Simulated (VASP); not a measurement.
A run of VASP 6.6.1 is set up as follows.

Contents of POSCAR:

```
Y
1.0
    0.0000000000      2.4850000000      2.4850000000
    2.4850000000      0.0000000000      2.4850000000
    2.4850000000      2.4850000000      0.0000000000
Y
1
Direct
    0.0000000000      0.0000000000      0.0000000000
```

File INCAR.step1:

```
PREC = Accurate
ENCUT = 600
ISMEAR = -1
SIGMA = 0.1
LREAL = F
LASPH = T
NELM = 100
GGA = PE
ALGO = Normal
EDIFF = 1E-4
LWAVE = T
LCHARG = F
```

The input INCAR.step2:

```
PREC = Accurate
ENCUT = 600
EDIFF = 1E-7
ISMEAR = -1
SIGMA = 0.1
LREAL = F
LASPH = T
NELM = 100
ALGO = Normal
ISIF = 3
LWAVE = F
LCHARG = F
METAGGA = R2SCAN
LMIXTAU = T
IBRION = 2
NSW = 80
EDIFFG = -0.02
ISTART = 1
```

The input KPOINTS:

```
regular mesh
0
Gamma
  15 15 15
```

Potentials or basis: VASP PAW PBE potentials, release 64 (Y_sv).

Command:

```console
$ cat potpaw_PBE.64/Y_sv/POTCAR > POTCAR
$ cp INCAR.step1 INCAR
$ mpirun -np 1 vasp_std > vasp.out
$ cp INCAR.step2 INCAR
$ mpirun -np 1 vasp_std > vasp.out
```

**Question.** What does it give for the relaxed cell?

**Answer.** a = 3.616 Å, b = 3.616 Å, c = 3.616 Å, α = 60.00°, β = 60.00°, γ = 60.00°.

**Question.** What does it give for the band gap on the k mesh?

**Answer.** Zero (an odd number of electrons rules out a gap without spin polarisation).

**Question.** What does it give for the space group after relaxing (to 0.1 Å)?

**Answer.** Fm-3m (No. 225).

Step by step:
```
step  energy change (eV)  largest force (eV/Å)  pressure (GPa)  volume (Å³)
   1              0.0000                0.0000            3.55        30.69
   2             -0.0281                0.0000           -0.41        33.81
   3             -0.0286                0.0000            0.01        33.42
```

Caveat: the PAW data sets were made with another functional, which shifts forces and pressure a little. Zero-point motion and thermal expansion aren't in these numbers.

Timing: the r2SCAN cell relaxation behind this took 19 min (wall time) on one MPI rank of Intel Xeon 8259CL. The host was shared, so the time is rough.
